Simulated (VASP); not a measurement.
A run of VASP 6.6.1:

Contents of INCAR:

```
SYSTEM = LaAl3N2
PREC = Accurate
ENCUT = 600
EDIFF = 1E-7
ISMEAR = 0
SIGMA = 0.2
LREAL = .False.
LASPH = .True.
NELM = 200
ALGO = Normal
ISIF = 3
LWAVE = .False.
LCHARG = .False.
GGA = PE
IBRION = 2
NSW = 36
EDIFFG = -0.08
GGA_COMPAT = .False.
NELMIN = 4
LMAXMIX = 6
```

The input KPOINTS:

```
Automatic mesh
0
Gamma
  5 5 2
  0 0 0
```

POSCAR

```
LaAl3N2
1.0
    3.9974038000      0.0000000000      0.0000000000
   -1.9987019000      3.4618532400      0.0000000000
    0.0000000000      0.0000000000      7.3372327800
La Al N
1 3 2
Direct
    0.3333333300      0.6666666700      0.5000000000
    0.6666666700      0.3333333300      0.5000000000
    0.6666666700      0.3333333300      0.0000000000
    0.0000000000      0.0000000000      0.5000000000
    0.6666666700      0.3333333300      0.2484744600
    0.6666666700      0.3333333300      0.7515255400
```

Potentials or basis: VASP PAW PBE potentials, release 64 (La, Al, N).

Run with:

```bash
$ cat potpaw_PBE.64/La/POTCAR potpaw_PBE.64/Al/POTCAR potpaw_PBE.64/N/POTCAR > POTCAR
$ mpirun -np 1 vasp_std > vasp.out
```

Hardware: 1 thread of Intel Xeon 8481C (shared host).

Question: How long does it take, and how much memory?

Answer: Run time: 6.1 min on 1 thread of Intel Xeon 8481C, with other jobs on the host, peak memory 0.27 GiB. Counts: scf iterations 121, k points 10, ion steps 9.
